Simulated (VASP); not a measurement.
The system is YBe.

```
Be Y
1.0
     0.00000    2.57091    2.57091
     2.57091    0.00000    2.57091
     2.57091    2.57091    0.00000
Be Y
1 1
Direct
  0.50000 0.50000 0.50000
  0.00000 0.00000 0.00000
```

- Program: VASP 6.6.1
- Task: relaxation of cell and atoms
- Functional: PBE
- Potentials or basis: VASP PAW PBE potentials, release 64 (Be, Y_sv)
- Cutoff: 600 eV
- k mesh: 6 × 6 × 6
- Occupations: gaussian, width 0.0636 eV
- Spin: collinear spin, zero start
- Starting moments: [0.0, 0.0] μB

At the start: pressure 29.0 GPa; volume 16.99 Å³/atom.

How do energy, volume and symmetry change on relaxing?

Over 5 steps the energy falls by 431.3 meV/atom and the volume is 22.95 Å³/atom (+35.1 %); space group Fm-3m (No. 225, to 0.1 Å) before and after; moment 0.00 μB per cell.

Step by step:
```tsv
step	energy change (eV)	largest force (eV/Å)	pressure (GPa)	volume (Å³)
1	0.0000	0.0000	28.97	33.99
2	-0.7644	0.0000	-5.19	51.45
3	-0.8626	0.0000	0.20	45.76
4	-0.8626	0.0000	-0.13	46.02
5	-0.8627	0.0000	0.01	45.90
```

Final structure:
```
Be Y
1.0
     0.00000    2.84186    2.84186
     2.84186    0.00000    2.84186
     2.84186    2.84186    0.00000
Be Y
1 1
Direct
  0.50000 0.50000 0.50000
  0.00000 0.00000 0.00000
```

Caveat: the volume moved by over 15 % at a fixed basis, so the end points are rough; no moment was typed at the start, so none could form.

The PBE cell relaxation behind this (2 atoms in its input) took 96 s of wall time on one MPI rank of Intel Xeon 8481C. Command: `mpirun -np 1 vasp_std > vasp.out`. The host was shared with other jobs, which can slow a run.
